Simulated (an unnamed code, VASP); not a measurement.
## One calculation of WC, two programs

INCAR

```
SYSTEM = WC
PREC = Accurate ; ENCUT = 1300
EDIFF = 1E-6 ; ISMEAR = -1
SIGMA = 0.1 ; LREAL = .FALSE.
LASPH = .TRUE. ; NELM = 120
ALGO = Normal ; ISIF = 2
LWAVE = .FALSE. ; LCHARG = .FALSE.
GGA = PE ; NBANDS = 16
GGA_COMPAT = .FALSE.
```

File KPOINTS:

```
Automatic mesh
0
G
  8 8 7
  0 0 0
```

The input POSCAR:

```
WC
1.0
    2.8224284279      0.0002804659      0.0399263229
   -1.4109738146      2.5943695920     -0.0576056907
    0.0389647256     -0.0424204660      2.9592757495
W C
1 1
Direct
    0.0075700000      0.0135300000      0.0003800000
    0.6785300000      0.3358700000      0.4501900000
```

Input for the unnamed code:

```yaml
crystal:
  lattice:
    - [2.822428427947391, 0.00028046589104220734, 0.03992632291765138]
    - [-1.4109738146385165, 2.5943695919742127, -0.05760569069227624]
    - [0.038964725576935234, -0.042420466020133864, 2.9592757494980564]
  atoms:
    - { symbol: W, position: [0.00757, 0.01353, 0.00038] }
    - { symbol: C, position: [0.67853, 0.33587, 0.45019] }
basis:
  ecutwfc: 540.0
  xc_grid: 2
kpoints:
  mp_grid:
    grid: [8, 8, 7]
hamiltonian:
  xc: pbe
scf:
  convergence:
    dr2_threshold: 1.0e-09
  occupations:
    method: fermi_dirac
    width: 0.1
output:
  forces: true
  stress: true
```

Alike in both runs: task single point; functional PBE; k mesh 8 × 8 × 7; occupations fermi-dirac, width 0.1 eV; no spin polarisation.

|  | VASP | unnamed code |
| --- | --- | --- |
| version | VASP 6.6.1 | unnamed code |
| potentials or method | VASP PAW PBE potentials, release 64 (W_sv, C_h), cutoff 1300 eV | plane waves, PAW |
| valence electrons in the cell | 18 | 18 |

The unnamed code gave:

- pressure (GPa): -5.0
- traceless stress, the component that is largest in VASP (GPa): 26.19
- rms of the force components (eV/Å): 1.169

Question: Estimate VASP's values.

Answer: Pressure (GPa): -4.1; traceless stress, the component that is largest in VASP (GPa): 26.21; rms of the force components (eV/Å): 1.178.

Atom by atom the forces differ by 0.009 eV/Å (rms over components). The unnamed code's warnings: stress scf threshold loose.

Neither program's run includes spin-orbit coupling.
